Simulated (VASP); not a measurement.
# Ti (I4/mmm) in VASP: electric field gradients with PBEsol

Aim: the electric field gradients of Ti with PBEsol.

Everything below comes from runs of VASP 6.6.1. Logs are shortened: lines on timing, memory, paths and dates and some standing lists are left out, and cuts for length are marked.

**1. The cell of the first run**

The structure is tetragonal, space group I4/mmm (No. 139). Conventional cell: a = 3.282 Å, b = 3.282 Å, c = 3.348 Å, α = 90.00°, β = 90.00°, γ = 90.00°. Ti (site symmetry 4/mmm) has 14 Ti at 2.86 to 3.35 Å within 3.8 Å.

**2. Electric field gradients, PBEsol (zz strain of +2 %)**

Contents of INCAR:

```
SYSTEM = Ti
  PREC = Accurate
  ENCUT = 400
  EDIFF = 1E-8
  ISMEAR = -1
  SIGMA = 0.05
  LREAL = .False.
  LASPH = .True.
  NELM = 120
  ALGO = Normal
  ISIF = 2
  LWAVE = .False.
  LCHARG = .False.
  GGA = PS
  LEFG = .True.
  NBANDS = 12
  GGA_COMPAT = .False.
```

Contents of KPOINTS:

```
Automatic mesh
0
Gamma
  14 14 14
  0 0 0
```

Contents of POSCAR:

```
Ti
1.0
   -1.6410000000      1.6410000000      1.6738200000
    1.6410000000     -1.6410000000      1.6738200000
    1.6410000000      1.6410000000     -1.6738200000
Ti
1
Direct
    0.0000000000      0.0000000000      0.0000000000
```

Potentials or basis: VASP PAW PBE potentials, release 64 (Ti_sv).

Run with:

```sh
$ cat potpaw_PBE.64/Ti_sv/POTCAR > POTCAR
$ mpirun -np 1 vasp_std > vasp.out
```

OUTCAR:

```text
SYSTEM = Ti
   PREC = Accurate
   ENCUT = 400
   EDIFF = 1E-8
   ISMEAR = -1
   LREAL = .False.
   LASPH = .True.
   NELM = 120
   ISIF = 2
   GGA = PS

 ion  position               nearest neighbor table
   1  0.000  0.000  0.000-

  LATTYP: Found a body centered tetragonal cell.
 ALAT       =     3.2820000000
 C/A-ratio  =     1.0200000000

  Lattice vectors:

 A1 = (  -1.6410000000,   1.6410000000,   1.6738200000)
 A2 = (   1.6410000000,  -1.6410000000,   1.6738200000)
 A3 = (   1.6410000000,   1.6410000000,  -1.6738200000)

Analysis of symmetry for initial positions (statically):
=====================================================================
 Subroutine PRICEL returns:
 Original cell was already a primitive cell.

 Routine SETGRP: Setting up the symmetry group for a
 body centered tetragonal supercell.

 Subroutine GETGRP returns: Found 16 space group operations
 (whereof 16 operations were pure point group operations)
 out of a pool of 16 trial point group operations.

The static configuration has the point symmetry D_4h.

Analysis of symmetry for dynamics (positions and initial velocities):
=====================================================================
 Subroutine PRICEL returns:
 Original cell was already a primitive cell.

 Routine SETGRP: Setting up the symmetry group for a
 body centered tetragonal supercell.

 Subroutine GETGRP returns: Found 16 space group operations
 (whereof 16 operations were pure point group operations)
 out of a pool of 16 trial point group operations.

The dynamic configuration has the point symmetry D_4h.

 Subroutine INISYM returns: Found 16 space group operations
 (whereof 16 operations are pure point group operations),
 and found     1 'primitive' translations

----------------------------------------------------------------------------------------

                                     Primitive cell

  volume of cell :      18.0296

  direct lattice vectors                    reciprocal lattice vectors
    -1.641000000  1.641000000  1.673820000     0.000000000  0.304692261  0.298717903
     1.641000000 -1.641000000  1.673820000     0.304692261  0.000000000  0.298717903
     1.641000000  1.641000000 -1.673820000     0.304692261  0.304692261  0.000000000

  length of vectors
     2.861369496  2.861369496  2.861369496     0.426696331  0.426696331  0.430899928

  position of ions in fractional coordinates (direct lattice)
     0.000000000  0.000000000  0.000000000

  ion indices of the primitive-cell ions
   primitive index   ion index
                 1           1

----------------------------------------------------------------------------------------

 KPOINTS: Automatic mesh

Automatic generation of k-mesh.
 Grid dimensions read from file:
 generate k-points for:   14   14   14

 Generating k-lattice:

  Cartesian coordinates                     Fractional coordinates (reciprocal lattice)
     0.000000000  0.021763733  0.021336993     0.071428571 -0.000000000  0.000000000
     0.021763733  0.000000000  0.021336993    -0.000000000  0.071428571  0.000000000
     0.021763733  0.021763733  0.000000000     0.000000000  0.000000000  0.071428571

  Length of vectors
     0.030478309  0.030478309  0.030778566

  Shift w.r.t. Gamma in fractional coordinates (k-lattice)
     0.000000000  0.000000000  0.000000000

 Subroutine IBZKPT returns following result:
 ===========================================

 Found    244 irreducible k-points:

 Following reciprocal coordinates:
            Coordinates               Weight
  0.000000  0.000000  0.000000      1.000000
  0.071429 -0.000000  0.000000      8.000000
  0.142857  0.000000 -0.000000      8.000000
  0.214286  0.000000  0.000000      8.000000
  0.285714 -0.000000  0.000000      8.000000
  0.357143  0.000000 -0.000000      8.000000
[... 16 lines left out ...]
  0.214286  0.142857  0.000000     16.000000
  0.285714  0.142857 -0.000000     16.000000
 [... further k-points ...]
   k-points           NKPTS =    244   k-points in BZ     NKDIM =    244   number of bands    NBANDS=     12
   number of dos      NEDOS =    301   number of ions     NIONS =      1
   total plane-waves  NPLWV =   8000
   dimension x,y,z NGX =    20 NGY =   20 NGZ =   20
   dimension x,y,z NGXF=    40 NGYF=   40 NGZF=   40
   ions per type =               1
   NGX,Y,Z   is equivalent  to a cutoff of  11.62, 11.62, 11.62 a.u.
   NGXF,Y,Z  is equivalent  to a cutoff of  23.24, 23.24, 23.24 a.u.
 SYSTEM =  Ti
   PREC   = accura    normal or accurate (medium, high low for compatibility)
   ISTART =      0    job   : 0-new  1-cont  2-samecut
   ICHARG =      2    charge: 1-file 2-atom 10-const
   ISPIN  =      1    spin polarized calculation?
   LNONCOLLINEAR =      F non collinear calculations
   LSORBIT =      F    spin-orbit coupling
   LASPH  =      T    aspherical Exc in radial PAW
   ENCUT  =  400.0 eV  29.40 Ry    5.42 a.u.   4.67  4.67  4.67*2*pi/ulx,y,z
   NELM   =    120;   NELMIN=  2; NELMDL= -5     # of ELM steps
   EDIFF  = 0.1E-07   stopping-criterion for ELM
   LREAL  =      F    real-space projection
   EDIFFG = 0.1E-06   stopping-criterion for IOM
   NSW    =      0    number of steps for IOM
   IBRION =     -1    ionic relax: 0-MD 1-quasi-New 2-CG
   NFREE  =      0    steps in history (QN), initial steepest desc. (CG)
   ISIF   =      2    stress and relaxation
   ISYM   =      2    0-nonsym 1-usesym 2-fastsym
   POTIM  = 0.5000    time-step for ionic-motion
   TEBEG  =    0.0;   TEEND  =   0.0 temperature during run
   PSTRESS=    0.0 pullay stress
   NELECT =      12.0000    total number of electrons
   NUPDOWN=      -1.0000    fix difference up-down
   EMIN   =  10.00;   EMAX   =-10.00  energy-range for DOS
   EFERMI =   0.00;   METHOD = LEGACY
   ISMEAR =    -1;   SIGMA  =   0.05  broadening in eV -4-tet -1-fermi 0-gaus
   EFERMI_NEDOS =   21; number of points for ismear=-14 and -15
   IALGO  =     38    algorithm
   IMIX   =      4    mixing-type and parameters
     AMIX     =   0.40;   BMIX     =  1.00
     AMIX_MAG =   1.60;   BMIX_MAG =  1.00
  volume/ion in A,a.u.               =      18.03       121.67
  Fermi-wavevector in a.u.,A,eV,Ry     =   1.429354  2.701088 27.797440  2.043054
  Thomas-Fermi vector in A             =   2.549317
   LORBIT       =      0    0 simple, 1 ext, 2 COOP (PROOUT), +10 PAW based schemes
   GGA     = PS    functional components
   LHFCALC =     F    Hartree Fock is set to
   AEXX    =    0.0000 exact exchange contribution
   IVDW    =     0    specifies the selected vdW correction
   LEPSILON=     F    determine dielectric tensor
   LRPA    =     F    only Hartree local field effects (RPA)
 non-spin polarized calculation
  energy-cutoff  :      400.00
  volume of cell :       18.03
 maximum number of plane-waves:       339
   NGX =  9   NGY =  9   NGZ =  9

 number of electron      11.9999992 magnetization

 Free energy of the ion-electron system (eV)
  ---------------------------------------------------
  ext. energy  EPLUGINS =         0.00000000
  ---------------------------------------------------
  free energy    TOTEN  =        -8.19608822 eV

  energy without entropy =       -8.17509548  energy(sigma->0) =       -8.18559185

 E-fermi :   7.5754     XC(G=0): -11.4556

 val. band max:        7.5727883284   @ k =  -0.3571   0.1429   0.0000
 cond. band min:       7.5771259686   @ k =  -0.2857   0.3571   0.0714
 fundamental gap:      0.0043376402
 Fermi energy:         7.5754271985

 k-point     1 :       0.0000    0.0000    0.0000
  band No.  band energies     occupation
      1     -48.7866      2.00000
      2     -24.7870      2.00000
      3     -24.7870      2.00000
      4     -24.7851      2.00000
      5       1.7364      2.00000
      6       8.4869      0.00000
      7       8.4869      0.00000
      8       8.6182      0.00000
      9      10.1412      0.00000
     10      10.2947      0.00000
     11      24.5130      0.00000
     12      24.8512      0.00000

 k-point     2 :       0.0714   -0.0000    0.0000
  band No.  band energies     occupation
      1     -48.7813      2.00000
      2     -24.8172      2.00000
      3     -24.7965      2.00000
      4     -24.7861      2.00000
      5       1.9022      2.00000
      6       8.4610      0.00000
      7       8.4671      0.00000
      8       8.6907      0.00000
      9      10.0728      0.00000
     10      10.2788      0.00000
     11      24.3322      0.00000
     12      24.7133      0.00000

 k-point     3 :       0.1429    0.0000   -0.0000
  band No.  band energies     occupation
      1     -48.7657      2.00000
      2     -24.9037      2.00000
      3     -24.8230      2.00000
      4     -24.7862      2.00000
      5       2.3846      2.00000
      6       8.2767      0.00000
      7       8.3666      0.00000
      8       9.0253      0.00000
      9       9.9243      0.00000
     10      10.2760      0.00000
     11      23.4286      0.00000
     12      24.3776      0.00000
[... 286 lines left out ...]
 k-point    23 :       0.2143    0.1429    0.0000
  band No.  band energies     occupation
      1     -48.7076      2.00000
      2     -25.1798      2.00000
      3     -24.9178      2.00000
      4     -24.8179      2.00000
      5       4.3755      2.00000
      6       7.5551      1.20090
      7       7.7610      0.04773
      8       9.8044      0.00000
      9      10.4267      0.00000
     10      10.7198      0.00000
     11      20.0973      0.00000
     12      21.2349      0.00000

 k-point    24 :       0.2857    0.1429   -0.0000
  band No.  band energies     occupation
      1     -48.6866      2.00000
      2     -25.2688      2.00000
      3     -24.9675      2.00000
      4     -24.8215      2.00000
      5       5.1328      2.00000
      6       7.3696      1.96791
      7       7.6428      0.41244
      8       9.9651      0.00000
      9      10.4885      0.00000
     10      11.4657      0.00000
     11      18.1551      0.00000
     12      20.5033      0.00000

 [... further k-points ...]

------------------------ aborting loop because EDIFF is reached ----------------------------------------

  FORCE on cell =-STRESS in cart. coord.  units (eV):
  Direction    XX          YY          ZZ          XY          YZ          ZX
  --------------------------------------------------------------------------------------
  -------------------------------------------------------------------------------------
  Total       -1.0442919     -1.0442919     -0.9919443      0.0000000     -0.0000000     -0.0000000
  in kB      -92.7996984    -92.7996984    -88.1479011      0.0000000     -0.0000000     -0.0000000
  external PRESSURE =     -91.2490993 kB  Pullay stress =       0.0000000 kB

 VOLUME and BASIS-vectors are now :
 -----------------------------------------------------------------------------
  energy-cutoff  :      400.00
  volume of cell :       18.03
      direct lattice vectors                 reciprocal lattice vectors
    -1.641000000  1.641000000  1.673820000     0.000000000  0.304692261  0.298717903
     1.641000000 -1.641000000  1.673820000     0.304692261  0.000000000  0.298717903
     1.641000000  1.641000000 -1.673820000     0.304692261  0.304692261  0.000000000

 POSITION                                       TOTAL-FORCE (eV/Angst)
 -----------------------------------------------------------------------------------
      0.00000      0.00000      0.00000        -0.000000      0.000000      0.000000
 -----------------------------------------------------------------------------------
    total drift:                                0.000000     -0.000000      0.000000

  FREE ENERGIE OF THE ION-ELECTRON SYSTEM (eV)
  ---------------------------------------------------
  free  energy   TOTEN  =        -8.1960882168 eV

  energy  without entropy=       -8.1750954769  energy(sigma->0) =       -8.18559185

 Electric field gradients (V/A^2)
---------------------------------------------------------------------
 ion       V_xx      V_yy      V_zz      V_xy      V_xz      V_yz
---------------------------------------------------------------------
   1      -0.049    -0.049     0.098    -0.002    -0.002    -0.002
---------------------------------------------------------------------

 Electric field gradients after diagonalization (V/A^2)
 (convention: |V_zz| > |V_xx| > |V_yy|)
----------------------------------------------------------------------
 ion       V_xx      V_yy      V_zz     asymmetry (V_yy - V_xx)/ V_zz
----------------------------------------------------------------------
   1      -0.051    -0.047     0.098       0.035
----------------------------------------------------------------------

           NMR quadrupolar parameters

 Cq : quadrupolar parameter    Cq=e*Q*V_zz/h
 eta: asymmetry parameters     (V_yy - V_xx)/ V_zz
 Q  : nuclear electric quadrupole moment in mb (millibarn)
----------------------------------------------------------------------
 ion       Cq(MHz)       eta       Q (mb)
----------------------------------------------------------------------
   1       0.000       0.035       1.000
----------------------------------------------------------------------
```

It took 40 s on 1 thread of Intel Xeon (Emerald Rapids), shared host; peak memory 0.15 GiB.

Results:

```
Free energy                             : -8.1961 eV
Pressure                                : -9.1 GPa
Band gap on the k mesh                  : zero (bands 6 and 7 overlap by 1.53 eV)
Largest electric field gradient by atom : Ti +0.10 V/Å²
```

Stress tensor (GPa, compression positive):
```
-9.28  0.00  0.00
 0.00 -9.28  0.00
 0.00  0.00 -8.81
```

Levels at points of the mesh, in eV from the Fermi level:
```
           k point  band 2  band 3  band 4  band 5  band 6  band 7  band 8  band 9  band 10  band 11
(0.00, 0.00, 0.00)  -32.36  -32.36  -32.36   -5.84    0.91    0.91    1.04    2.57     2.72    16.94
(0.50, 0.00, 0.00)  -32.97  -32.55  -32.36   -2.36   -0.31    1.01    2.56    2.95     4.08     8.35
(0.50, 0.50, 0.00)  -32.96  -32.56  -32.37   -2.36   -0.47    1.14    2.72    3.00     4.11     8.49
(0.50, 0.50, 0.50)  -32.79  -32.77  -32.77   -2.00   -1.95    3.74    3.77    3.77     7.70     8.24
```

Caveat: the cell differs from its parent crystal (zz strain of +2 %); the cell stands under tension; without QUAD_EFG the Cq values of the log hold for a quadrupole moment of 1 mb, not for the nuclei; the PAW data sets were made with another functional, which shifts forces and pressure a little.
